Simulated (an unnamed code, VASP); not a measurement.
**One calculation of Ca3ZrN3, two programs**

```
CELL_PARAMETERS angstrom
4.86144 -0.00121 -0.00200
-0.00119 4.86130 0.00118
-0.00204 0.00122 4.86226
ATOMIC_POSITIONS crystal
Ca 0.99701 0.50431 0.50435
Ca 0.49571 0.00298 0.50433
Ca 0.49568 0.50431 0.00298
Zr 0.97295 0.02703 0.02712
N 0.53736 0.99936 0.99933
N 0.00063 0.46265 0.99936
N 0.00066 0.99936 0.46253
```

Change from the starting cell: cell x1, atoms moved at random (sigma 0.1 Å) and cell strained at random (1.5 %), then relaxed without symmetry.

Alike in both runs: functional PBE; k mesh 4 × 4 × 4; occupations gaussian, width 0.2 eV; no spin polarisation.

The unnamed code relaxed the structure, and its values are those at the end. VASP's run is a single point on that final structure, the one shown.

|  | VASP | unnamed code |
| --- | --- | --- |
| version | VASP 6.6.1 | unnamed code |
| potentials or method | VASP PAW PBE potentials, release 64 (Ca_sv, Zr_sv, N) | scalar-relativistic, plane waves, PAW |
| plane-wave cutoff (eV) | 520 | 420 |
| valence electrons in the cell | 57 | 57 |

The unnamed code gave:

| Quantity | Value |
| --- | --- |
| gap on the k mesh at the Fermi level (eV) | none |
| pressure (GPa) | 0.1 |
| rms of the force components (eV/Å) | 0.003 |

Question: Which values does VASP return?

Answer: gap on the k mesh at the Fermi level (eV): none; pressure (GPa): 0.4; rms of the force components (eV/Å): 0.005.

A gap of «none» marks a metal or a gap that the smearing closes.

Time and hardware:

|  | unnamed code | VASP |
| --- | --- | --- |
| wall time | 103 s | not given |
| run on | 1 thread | 1 core |
| processor | AMD EPYC 7R43 (Zen 3) | AMD EPYC 9R45 (Zen 5) |
| launch command | `dft run input.yaml --threads 1 --pin off --max-ram 2560MiB --backend cpu --events-out ev --progress --plain --runs-dir out` | `mpirun -np 1 vasp_std > vasp.out` |

Each time is that of a single run on a host shared with other jobs, which can slow it. The unnamed code's time covers its whole relaxation, of 6 steps. The unnamed code was a development build.
